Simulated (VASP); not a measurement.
Here is a VASP 6.6.1 calculation.

INCAR

```
PREC     = Accurate       # precision mode
ENCUT    = 500            # plane-wave cutoff, eV
EDIFF    = 1E-6           # SCF threshold, eV
ISMEAR   = 0              # smearing method
SIGMA    = 0.1            # smearing width, eV
LREAL    = F              # projectors in reciprocal space
LASPH    = T              # aspherical terms in the spheres
NELM     = 120            # most SCF steps
ALGO     = Normal         # electronic algorithm
ISIF     = 2              # what is computed and relaxed
LWAVE    = F              # write WAVECAR
LCHARG   = F              # write CHGCAR
GGA      = PS             # functional
NBANDS   = 55             # bands
ISYM     = 0            
GGA_COMPAT= F
```

File KPOINTS:

```
regular mesh
0
Gamma
  8 8 6
```

File POSCAR:

```
CrSi8Mo3
1.0
    4.5096725365      0.0000000000      0.0000000000
    0.0000000000      4.5096725365      0.0000000000
    0.0000000000      0.0000000000      7.7968970202
Cr Si Mo
1 8 3
Direct
    0.0000000000      0.0000000000      0.0000000000
    0.0000000000      0.0000000000      0.6702970005
    0.0000000000      0.5000000000      0.1615475058
    0.5000000000      0.0000000000      0.1615475058
    0.5000000000      0.5000000000      0.6657772631
    0.0000000000      0.0000000000      0.3297029995
    0.0000000000      0.5000000000      0.8384524942
    0.5000000000      0.0000000000      0.8384524942
    0.5000000000      0.5000000000      0.3342227369
    0.0000000000      0.5000000000      0.5000000000
    0.5000000000      0.0000000000      0.5000000000
    0.5000000000      0.5000000000      0.0000000000
```

Potentials or basis: VASP PAW PBE potentials, release 64 (Cr_pv, Si, Mo_sv).

Command:

```bash
$ cat potpaw_PBE.64/Cr_pv/POTCAR potpaw_PBE.64/Si/POTCAR potpaw_PBE.64/Mo_sv/POTCAR > POTCAR
$ mpirun -np 1 vasp_std > vasp.out
```

Problem. Estimate the pressure.

Solution. -4.6 GPa.

Problem. Predict the band gap on the k mesh.

Solution. Zero (bands 43 and 44 overlap by 0.79 eV).

Problem. What does it give for the largest force?

Solution. 0.043 eV/Å.

Forces on the atoms (eV/Å):
```
Cr   0.000  0.000  0.000
Si   0.000  0.000 -0.043
Si   0.000  0.000 -0.040
Si   0.000  0.000 -0.040
Si   0.000  0.000 -0.043
Si   0.000  0.000  0.043
Si   0.000  0.000  0.040
Si   0.000  0.000  0.040
Si   0.000  0.000  0.043
Mo   0.000  0.000  0.000
Mo   0.000  0.000  0.000
Mo   0.000  0.000  0.000
```

Caveat: the cell stands under tension; the PAW data sets were made with another functional, which shifts forces and pressure a little; the run has no spin polarisation. Spin polarisation is off, so any magnetic state and its effect on volume and gap are missing.

Run time: the PBEsol single point behind this (12 atoms in its input) needed 53 min of wall time on one MPI rank of Intel Xeon 8259CL. The host was shared with other jobs.
